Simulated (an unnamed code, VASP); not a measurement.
# One calculation of SiN, two programs

File INCAR:

```
SYSTEM = SiN
ALGO = Normal
EDIFF = 1E-7
EDIFFG = -0.04
ENCUT = 600
GGA = PE
IBRION = 2
ISIF = 3
ISMEAR = 0
LASPH = .True.
LCHARG = .False.
LREAL = .False.
LWAVE = .False.
NELM = 60
NSW = 90
PREC = Accurate
SIGMA = 0.1
```

Contents of KPOINTS:

```
k-points
0
Gamma
  4 4 6
  0 0 0
```

The input POSCAR:

```
SiN
1.0
    5.5685749900      0.0000000000      0.0000000000
    0.0000000000      4.1687491600      0.0000000000
    0.0000000000      0.0000000000      2.7137449400
Si N
4 4
Direct
    0.2500000000      0.3832403400      0.2500000000
    0.2500000000      0.6167596600      0.7500000000
    0.7500000000      0.6167596600      0.7500000000
    0.7500000000      0.3832403400      0.2500000000
    0.0000000000      0.1697209300      0.1690973500
    0.5000000000      0.8302790700      0.6690973500
    0.5000000000      0.1697209300      0.3309026500
    0.0000000000      0.8302790700      0.8309026500
```

Input for the unnamed code:

```yaml
crystal:
  lattice:
    - [5.56857499, 0.0, 0.0]
    - [0.0, 4.16874916, 0.0]
    - [0.0, 0.0, 2.71374494]
  atoms:
    - { symbol: Si, position: [0.25, 0.38324034, 0.25] }
    - { symbol: Si, position: [0.25, 0.61675966, 0.75] }
    - { symbol: Si, position: [0.75, 0.61675966, 0.75] }
    - { symbol: Si, position: [0.75, 0.38324034, 0.25] }
    - { symbol: "N", position: [0.0, 0.16972093, 0.16909735] }
    - { symbol: "N", position: [0.5, 0.83027907, 0.66909735] }
    - { symbol: "N", position: [0.5, 0.16972093, 0.33090265] }
    - { symbol: "N", position: [0.0, 0.83027907, 0.83090265] }
basis:
  ecutwfc: 420
kpoints:
  mp_grid: { grid: [4, 4, 6] }
hamiltonian:
  xc: pbe
scf:
  occupations: { method: gaussian, width: 0.1 }
  lower_state_search: "off"
output:
  forces: true
  stress: true
  eigenvalues: true
relax:
  adjacent_minimum: "off"
  f_tol: 0.04
  max_steps: 70
  cell: { stress_tol: 0.4 }
```

Alike in both runs: task relaxation of cell and atoms; functional PBE; k mesh 4 × 4 × 6; occupations gaussian, width 0.1 eV; no spin polarisation.

|  | VASP | unnamed code |
| --- | --- | --- |
| version | VASP 6.6.1 | unnamed code |
| potentials or method | VASP PAW PBE potentials, release 64 (Si, N) | scalar-relativistic, plane waves, PAW |
| plane-wave cutoff (eV) | 600 | 420 |
| valence electrons in the cell | 36 | 36 |

The unnamed code gave:

* relaxed volume (Å³/atom): 11.60
* relaxed length of the cell vector where the two differ most in proportion (Å): 3.982

Task: Which values does VASP return?

Result: Relaxed volume (Å³/atom): 14.09; relaxed length of the cell vector where the two differ most in proportion (Å): 5.580.

One of these differences is far larger than is usual between the two programs; its cause wasn't traced.

The k mesh is coarse, so the values compare programs but aren't converged. Noted on VASP's run: the volume moved by over 15 %.

How long it took:

- unnamed code: 42 s of wall time on 1 thread of an AMD EPYC 9R14 (Zen 4), started by `dft run input.yaml --threads 1 --pin off --max-ram 2560MiB --backend cpu --events-out ev --progress --plain --runs-dir out`.

Each run was timed once on a shared host, so it is rough. The unnamed code's time covers its whole relaxation, of 19 steps. The unnamed code was a development build. These times show the scale of the cost.
